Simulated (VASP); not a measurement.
Runs of VASP 6.6.1 on CdTe. The structure is that of space group P-6m2 (No. 187), or close to it. The cells are those of the table. 

```tsv
cell	gap on the mesh (eV)
a = 4.960, b = 4.960, c = 28.000 Å, angles 90.0, 90.0, 120.0°, 2 atoms	0.27
a = 4.870, b = 4.870, c = 28.000 Å, angles 90.0, 90.0, 120.0°, 2 atoms	(a)
a = 4.599, b = 4.599, c = 28.000 Å, angles 90.0, 90.0, 120.0°, 2 atoms	1.28
a = 4.780, b = 4.780, c = 28.000 Å, angles 90.0, 90.0, 120.0°, 2 atoms	0.75
```

Alike in all rows: task single point; level PBE+D3(BJ); potentials or basis VASP PAW PBE potentials, release 64 (Cd, Te); no spin polarisation; k mesh 9 × 9 × 1; cutoff (eV) 400; smearing gaussian 0.02 eV.

**Question.** Fill in the values left out.

**Answer.** (a) 0.50.

Caveats: spin-orbit coupling is left out, which moves the levels of the heavy elements; semilocal functionals underestimate gaps, and a narrow one can read as zero (at least some runs).

A k mesh can miss the band edges, and the runs leave out spin-orbit coupling on Cd, Te.

Time and hardware: 4 timed runs behind this (PBE+D3(BJ) single point; inputs of 2 atoms) needed 71 s to 2.1 min of wall time each, on one MPI rank of Intel Xeon (Emerald Rapids) or Intel Xeon 8481C. Launch command: `mpirun -np 1 vasp_std > vasp.out`. The hosts were shared with other jobs.
